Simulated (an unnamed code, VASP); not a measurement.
## One calculation of NaLu, two programs

File INCAR:

```
ALGO     = Normal         # electronic algorithm
EDIFF    = 1E-7           # SCF threshold, eV
EDIFFG   = -0.04          # ionic threshold
ENCUT    = 600            # plane-wave cutoff, eV
GGA      = PE             # functional
IBRION   = 2              # ionic algorithm
ISIF     = 3              # what is computed and relaxed
ISMEAR   = 0              # smearing method
LASPH    = T              # aspherical terms in the spheres
LCHARG   = F              # write CHGCAR
LREAL    = F              # projectors in reciprocal space
LWAVE    = F              # write WAVECAR
NELM     = 60             # most SCF steps
NSW      = 90             # ionic steps
PREC     = Accurate       # precision mode
SIGMA    = 0.1            # smearing width, eV
```

The input KPOINTS:

```
k-points
0
Gamma
  6 6 6
```

The input POSCAR:

```
NaLu
1.0
    0.0000000000      2.8178793000      2.8178793000
    2.8178793000      0.0000000000      2.8178793000
    2.8178793000      2.8178793000      0.0000000000
Na Lu
1 1
Direct
    0.5000000000      0.5000000000      0.5000000000
    0.0000000000      0.0000000000      0.0000000000
```

Input for the unnamed code:

```yaml
crystal:
  lattice:
    - [0.0, 2.8178793, 2.8178793]
    - [2.8178793, 0.0, 2.8178793]
    - [2.8178793, 2.8178793, 0.0]
  atoms:
    - { symbol: Na, position: [0.5, 0.5, 0.5] }
    - { symbol: Lu, position: [0.0, 0.0, 0.0] }
basis:
  ecutwfc: 420
kpoints:
  mp_grid: { grid: [6, 6, 6] }
hamiltonian:
  xc: pbe
scf:
  occupations: { method: gaussian, width: 0.1 }
  lower_state_search: "off"
output:
  forces: true
  stress: true
  eigenvalues: true
relax:
  adjacent_minimum: "off"
  f_tol: 0.04
  max_steps: 70
  cell: { stress_tol: 0.4 }
```

Change from the starting cell: species swapped into the LaTe type (Fm-3m, No. 225).

Alike in both runs: task relaxation of cell and atoms; functional PBE; k mesh 6 × 6 × 6; occupations gaussian, width 0.1 eV; no spin polarisation.

|  | VASP | unnamed code |
| --- | --- | --- |
| version | VASP 6.6.1 | unnamed code |
| potentials or method | VASP PAW PBE potentials, release 64 (Na_pv, Lu), cutoff 600 eV | scalar-relativistic, plane waves, PAW |
| valence electrons in the cell | 32 | 34 |

VASP gave:

```
gap on the k mesh at the Fermi level, each at its own relaxed structure (eV) : none
relaxed volume (Å³/atom)                                                     : 31.88
relaxed cell length with the largest relative difference (Å)                 : 4.484
```

**Question.** Which values does the unnamed code return?

**Answer.** gap on the k mesh at the Fermi level, each at its own relaxed structure (eV): none; relaxed volume (Å³/atom): 31.83; relaxed cell length with the largest relative difference (Å): 4.482.

A gap of «none» marks a metal or a gap that the smearing closes. VASP's potentials hold 32 valence electrons a cell and the unnamed code's 34, so a difference there can come from the potentials and not from the codes.

Neither program's run includes spin-orbit coupling. Noted on VASP's run: the volume moved by over 15 %.

Run times:

- unnamed code: 15 s of wall time on 1 thread of an AMD EPYC 7R43 (Zen 3), started by `dft run input.yaml --threads 1 --pin off --max-ram 2048MiB --backend cpu --events-out ev --progress --plain --runs-dir out`.

Each run was timed once on a host shared with other jobs, which can slow it. The unnamed code's time covers its whole relaxation, of 7 steps. The unnamed code was a development build. These times show the scale of the cost.
